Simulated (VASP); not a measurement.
## Al2In3: single point with PBE

Al2In3:

```
Al In
1.0
     5.39501    0.00000    0.00000
    -2.69750    4.67221    0.00000
     0.00000    0.00000    8.12812
Al In
2 3
Direct
  0.00000 0.00000 0.83462
  0.00000 0.00000 0.16538
  0.33333 0.66667 0.50000
  0.66667 0.33333 0.50000
  0.00000 0.00000 0.50000
```

The cell was generated, and may not be a known phase.

```yaml
Program: VASP 6.6.1
Task: single point
Functional: PBE
Potentials_or_basis: VASP PAW PBE potentials, release 64 (Al, In_d)
Cutoff: 500 eV
k_mesh: 5 × 5 × 2
Occupations: gaussian, width 0.2 eV
Spin: no spin polarisation
```

- Pressure: 0.2 GPa
- Largest force: 0.003 eV/Å
- Band gap on the k mesh: zero (an odd number of electrons rules out a gap without spin polarisation)

Forces on the atoms (eV/Å):
```
Al   0.000  0.000 -0.003
Al   0.000  0.000  0.003
In   0.000  0.000  0.000
In   0.000  0.000  0.000
In   0.000  0.000  0.000
```

Stress tensor (GPa, compression positive):
```
 0.33  0.00  0.00
 0.00  0.33  0.00
 0.00  0.00 -0.06
```

Levels at points of the mesh, in eV from the Fermi level:
```csv
k point,band 19,band 20,band 21,band 22,band 23,band 24,band 25,band 26,band 27,band 28
"(0.00, 0.00, 0.00)",-2.15,-1.31,-0.64,-0.64,-0.06,-0.06,1.04,1.85,1.85,2.08
"(0.00, 0.00, 0.50)",-2.09,-1.31,-0.72,-0.53,-0.53,-0.05,-0.05,1.09,1.09,1.44
```

Run time: 63 s on 1 thread of Intel(R) Xeon(R) Processor (Emerald Rapids), with other jobs on the host, peak memory 0.3 GiB.

Caveat: the k points lie up to 0.39 Å⁻¹ apart, too coarse for converged energies and pressures of a metal; spin-orbit coupling is left out, which moves the levels of the heavy elements.
